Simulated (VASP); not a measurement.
# AlCo (Pm-3m) in VASP: single point with PBE

Aim: the single point of AlCo with PBE.

All numbers are computed with VASP 6.6.1; they aren't measurements. Logs are shortened: lines on timing, memory, paths and dates and some standing lists are left out, and cuts for length are marked.

## Step 1: The cell of the first run

It takes space group Pm-3m (No. 221, cubic). The conventional cell has a = 2.872 Å, b = 2.872 Å, c = 2.872 Å, α = 90.00°, β = 90.00°, γ = 90.00°. Within 3.3 Å of Al (site symmetry m-3m) lie 8 Co at 2.49 Å and 6 Al at 2.87 Å. Co (site symmetry m-3m) has 8 Al at 2.49 Å and 6 Co at 2.87 Å within 3.3 Å.

## Step 2: Single point, PBE, collinear spin, ferromagnetic start (Ir replaced by Co, lengths x 0.966, strained)

INCAR

```
SYSTEM = AlCo
  PREC = Accurate
  ENCUT = 600
  EDIFF = 1E-6
  ISMEAR = 0
  SIGMA = 0.1
  LREAL = .False.
  LASPH = .True.
  NELM = 200
  ALGO = Normal
  ISIF = 2
  LWAVE = .False.
  LCHARG = .True.
  ISPIN = 2
  MAGMOM = 0 3
  LORBIT = 11
  LMAXMIX = 4
  GGA = PE
  LELF = .True.
  LVHAR = .True.
  NBANDS = 17
  GGA_COMPAT = .False.
```

KPOINTS

```
regular mesh
0
Gamma
  6 6 6
  0 0 0
```

POSCAR

```
AlCo
1.0
    2.8715044766      0.0000000000      0.0000000000
    0.0000000000      2.8715044766      0.0000000000
    0.0000000000      0.0000000000      2.8715044766
Al Co
1 1
Direct
    0.0000000000      0.0000000000      0.0000000000
    0.5000000000      0.5000000000      0.5000000000
```

Potentials or basis: VASP PAW PBE potentials, release 64 (Al, Co).

Run with:

```sh
> cat potpaw_PBE.64/Al/POTCAR potpaw_PBE.64/Co/POTCAR > POTCAR
> mpirun -np 1 vasp_std > vasp.out
```

OUTCAR:

```text
SYSTEM = AlCo
   PREC = Accurate
   ENCUT = 600
   EDIFF = 1E-6
   ISMEAR = 0
   LREAL = .False.
   LASPH = .True.
   NELM = 200
   ISIF = 2
   ISPIN = 2
   LORBIT = 11
   GGA = PE

 ion  position               nearest neighbor table
   1  0.000  0.000  0.000-   2 2.49   2 2.49   2 2.49   2 2.49   2 2.49   2 2.49   2 2.49   2 2.49

   2  0.500  0.500  0.500-   1 2.49   1 2.49   1 2.49   1 2.49   1 2.49   1 2.49   1 2.49   1 2.49

  LATTYP: Found a simple cubic cell.
 ALAT       =     2.8715044766

  Lattice vectors:

 A1 = (   2.8715044766,   0.0000000000,   0.0000000000)
 A2 = (   0.0000000000,   2.8715044766,   0.0000000000)
 A3 = (   0.0000000000,   0.0000000000,   2.8715044766)

Analysis of symmetry for initial positions (statically):
=====================================================================
 Subroutine PRICEL returns:
 Original cell was already a primitive cell.

 Routine SETGRP: Setting up the symmetry group for a
 simple cubic supercell.

 Subroutine GETGRP returns: Found 48 space group operations
 (whereof 48 operations were pure point group operations)
 out of a pool of 48 trial point group operations.

The static configuration has the point symmetry O_h .

Analysis of symmetry for dynamics (positions and initial velocities):
=====================================================================
 Subroutine PRICEL returns:
 Original cell was already a primitive cell.

 Routine SETGRP: Setting up the symmetry group for a
 simple cubic supercell.

 Subroutine GETGRP returns: Found 48 space group operations
 (whereof 48 operations were pure point group operations)
 out of a pool of 48 trial point group operations.

The dynamic configuration has the point symmetry O_h .

Analysis of structural, dynamic, and magnetic symmetry:
=====================================================================
 Subroutine PRICEL returns:
 Original cell was already a primitive cell.

 Routine SETGRP: Setting up the symmetry group for a
 simple cubic supercell.

 Subroutine GETGRP returns: Found 48 space group operations
 (whereof 48 operations were pure point group operations)
 out of a pool of 48 trial point group operations.

The overall configuration has the point symmetry O_h .

 Subroutine INISYM returns: Found 48 space group operations
 (whereof 48 operations are pure point group operations),
 and found     1 'primitive' translations

----------------------------------------------------------------------------------------

                                     Primitive cell

  volume of cell :      23.6771

  direct lattice vectors                    reciprocal lattice vectors
     2.871504477  0.000000000  0.000000000     0.348249501  0.000000000  0.000000000
     0.000000000  2.871504477  0.000000000     0.000000000  0.348249501  0.000000000
     0.000000000  0.000000000  2.871504477     0.000000000  0.000000000  0.348249501

  length of vectors
     2.871504477  2.871504477  2.871504477     0.348249501  0.348249501  0.348249501

  position of ions in fractional coordinates (direct lattice)
     0.000000000  0.000000000  0.000000000
     0.500000000  0.500000000  0.500000000

  ion indices of the primitive-cell ions
   primitive index   ion index
                 1           1
                 2           2

----------------------------------------------------------------------------------------

 KPOINTS: regular mesh

Automatic generation of k-mesh.
 Grid dimensions read from file:
 generate k-points for:    6    6    6

 Generating k-lattice:

  Cartesian coordinates                     Fractional coordinates (reciprocal lattice)
     0.058041583  0.000000000  0.000000000     0.166666667  0.000000000  0.000000000
     0.000000000  0.058041583  0.000000000     0.000000000  0.166666667  0.000000000
     0.000000000  0.000000000  0.058041583     0.000000000  0.000000000  0.166666667

  Length of vectors
     0.058041583  0.058041583  0.058041583

  Shift w.r.t. Gamma in fractional coordinates (k-lattice)
     0.000000000  0.000000000  0.000000000

 Subroutine IBZKPT returns following result:
 ===========================================

 Found     20 irreducible k-points:

 Following reciprocal coordinates:
            Coordinates               Weight
  0.000000  0.000000  0.000000      1.000000
  0.166667  0.000000  0.000000      6.000000
  0.333333  0.000000  0.000000      6.000000
  0.500000  0.000000  0.000000      3.000000
  0.166667  0.166667  0.000000     12.000000
  0.333333  0.166667  0.000000     24.000000
[... 12 lines left out ...]
  0.500000  0.500000  0.333333      6.000000
  0.500000  0.500000  0.500000      1.000000
   k-points           NKPTS =     20   k-points in BZ     NKDIM =     20   number of bands    NBANDS=     17
   number of dos      NEDOS =    301   number of ions     NIONS =      2
   total plane-waves  NPLWV =  13824
   dimension x,y,z NGX =    24 NGY =   24 NGZ =   24
   dimension x,y,z NGXF=    48 NGYF=   48 NGZF=   48
   ions per type =               1   1
   NGX,Y,Z   is equivalent  to a cutoff of  13.89, 13.89, 13.89 a.u.
   NGXF,Y,Z  is equivalent  to a cutoff of  27.79, 27.79, 27.79 a.u.
 SYSTEM =  AlCo
   PREC   = accura    normal or accurate (medium, high low for compatibility)
   ISTART =      0    job   : 0-new  1-cont  2-samecut
   ICHARG =      2    charge: 1-file 2-atom 10-const
   ISPIN  =      2    spin polarized calculation?
   LNONCOLLINEAR =      F non collinear calculations
   LSORBIT =      F    spin-orbit coupling
   LASPH  =      T    aspherical Exc in radial PAW
   ENCUT  =  600.0 eV  44.10 Ry    6.64 a.u.   5.74  5.74  5.74*2*pi/ulx,y,z
   NELM   =    200;   NELMIN=  2; NELMDL= -5     # of ELM steps
   EDIFF  = 0.1E-05   stopping-criterion for ELM
   LREAL  =      F    real-space projection
   EDIFFG = 0.1E-04   stopping-criterion for IOM
   NSW    =      0    number of steps for IOM
   IBRION =     -1    ionic relax: 0-MD 1-quasi-New 2-CG
   NFREE  =      0    steps in history (QN), initial steepest desc. (CG)
   ISIF   =      2    stress and relaxation
   ISYM   =      2    0-nonsym 1-usesym 2-fastsym
   POTIM  = 0.5000    time-step for ionic-motion
   TEBEG  =    0.0;   TEEND  =   0.0 temperature during run
   PSTRESS=    0.0 pullay stress
   NELECT =      12.0000    total number of electrons
   NUPDOWN=      -1.0000    fix difference up-down
   EMIN   =  10.00;   EMAX   =-10.00  energy-range for DOS
   EFERMI =   0.00;   METHOD = LEGACY
   ISMEAR =     0;   SIGMA  =   0.10  broadening in eV -4-tet -1-fermi 0-gaus
   EFERMI_NEDOS =   21; number of points for ismear=-14 and -15
   IALGO  =     38    algorithm
   IMIX   =      4    mixing-type and parameters
     AMIX     =   0.40;   BMIX     =  1.00
     AMIX_MAG =   1.60;   BMIX_MAG =  1.00
  volume/ion in A,a.u.               =      11.84        79.89
  Fermi-wavevector in a.u.,A,eV,Ry     =   1.305246  2.466558 23.179803  1.703667
  Thomas-Fermi vector in A             =   2.436128
   LORBIT       =     11    0 simple, 1 ext, 2 COOP (PROOUT), +10 PAW based schemes
   GGA     = PE    functional components
   LHFCALC =     F    Hartree Fock is set to
   AEXX    =    0.0000 exact exchange contribution
   IVDW    =     0    specifies the selected vdW correction
   LEPSILON=     F    determine dielectric tensor
   LRPA    =     F    only Hartree local field effects (RPA)
 spin polarized calculation
 Gauss-broadening in eV      SIGMA  =   0.10
  energy-cutoff  :      600.00
  volume of cell :       23.68
 maximum number of plane-waves:       840
 NGX is ok and might be reduce to    24
   NGX = 11   NGY = 11   NGZ = 11

 number of electron      12.0000000 magnetization       0.2450001

 Free energy of the ion-electron system (eV)
  ---------------------------------------------------
  ext. energy  EPLUGINS =         0.00000000
  ---------------------------------------------------
  free energy    TOTEN  =       -11.98303886 eV

  energy without entropy =      -11.97591301  energy(sigma->0) =      -11.97947593

 E-fermi :  10.2030     XC(G=0): -12.1552

 val. band max:       10.1868469681   @ k =   0.5000   0.1667   0.0000
 cond. band min:      10.2054667189   @ k =   0.5000   0.0000   0.0000
 fundamental gap:      0.0186197508
 Fermi energy:        10.2030470615

 spin component 1

 k-point     1 :       0.0000    0.0000    0.0000
  band No.  band energies     occupation
      1      -0.6272      1.00000
      2       7.2373      1.00000
      3       7.2373      1.00000
      4       9.3767      1.00000
      5       9.3767      1.00000
      6       9.3767      1.00000
[... 9 lines left out ...]
     16      33.7044      0.00000
     17      33.7044      0.00000
[... 361 lines left out ...]
 k-point    20 :       0.5000    0.5000    0.5000
  band No.  band energies     occupation
      1       6.4091      1.00000
      2       6.4091      1.00000
      3       6.4091      1.00000
      4       9.8172      1.00000
      5       9.8173      1.00000
      6      12.6764      0.00000
[... 9 lines left out ...]
     16      41.8980      0.00000
     17      41.8980      0.00000
 Fermi energy:        10.2030470615

 spin component 2

 k-point     1 :       0.0000    0.0000    0.0000
  band No.  band energies     occupation
      1      -0.6652      1.00000
      2       7.6049      1.00000
      3       7.6050      1.00000
      4       9.5512      1.00000
      5       9.5512      1.00000
      6       9.5512      1.00000
[... 9 lines left out ...]
     16      33.6405      0.00000
     17      33.6405      0.00000
[... 361 lines left out ...]
 k-point    20 :       0.5000    0.5000    0.5000
  band No.  band energies     occupation
      1       6.4776      1.00000
      2       6.4776      1.00000
      3       6.4776      1.00000
      4      10.3555      0.01557
      5      10.3555      0.01555
      6      12.6486      0.00000
[... 9 lines left out ...]
     16      41.8954      0.00000
     17      41.8954      0.00000

------------------------ aborting loop because EDIFF is reached ----------------------------------------

  FORCE on cell =-STRESS in cart. coord.  units (eV):
  Direction    XX          YY          ZZ          XY          YZ          ZX
  --------------------------------------------------------------------------------------
  -------------------------------------------------------------------------------------
  Total       -0.4339986     -0.4339986     -0.4339986      0.0000000     -0.0000000      0.0000000
  in kB      -29.3677339    -29.3677339    -29.3677339      0.0000000     -0.0000000      0.0000000
  external PRESSURE =     -29.3677339 kB  Pullay stress =       0.0000000 kB

 VOLUME and BASIS-vectors are now :
 -----------------------------------------------------------------------------
  energy-cutoff  :      600.00
  volume of cell :       23.68
      direct lattice vectors                 reciprocal lattice vectors
     2.871504477  0.000000000  0.000000000     0.348249501  0.000000000  0.000000000
     0.000000000  2.871504477  0.000000000     0.000000000  0.348249501  0.000000000
     0.000000000  0.000000000  2.871504477     0.000000000  0.000000000  0.348249501

 POSITION                                       TOTAL-FORCE (eV/Angst)
 -----------------------------------------------------------------------------------
      0.00000      0.00000      0.00000         0.000000      0.000000      0.000000
      1.43575      1.43575      1.43575         0.000000      0.000000      0.000000
 -----------------------------------------------------------------------------------
    total drift:                                0.000000      0.000000     -0.000000

  FREE ENERGIE OF THE ION-ELECTRON SYSTEM (eV)
  ---------------------------------------------------
  free  energy   TOTEN  =       -11.9830388554 eV

  energy  without entropy=      -11.9759130086  energy(sigma->0) =      -11.97947593

 total charge

# of ion       s       p       d       tot
------------------------------------------
    1        0.391   0.421   0.000   0.812
    2        0.428   0.486   7.493   8.407
--------------------------------------------------
tot          0.820   0.906   7.493   9.218

 magnetization (x)

# of ion       s       p       d       tot
------------------------------------------
    1       -0.002  -0.006   0.000  -0.008
    2        0.001  -0.009   0.300   0.291
--------------------------------------------------
tot         -0.001  -0.015   0.300   0.283
```

Run time: 35 s. Hardware: 1 thread of AMD EPYC 7R13, shared host; peak memory 0.13 GiB.

What came out:

```yaml
Free_energy: -11.9830 eV
Pressure: -2.9 GPa
Net_moment: 0.25 μB per cell
Site_moments: Al -0.01; Co +0.29 μB
Valence_electrons_inside_the_program's_atomic_spheres: Al 0.81; Co 8.41
```

Caveat: the k points lie up to 0.36 Å⁻¹ apart; the cell differs from its parent crystal (Ir replaced by Co, lengths x 0.966, strained).
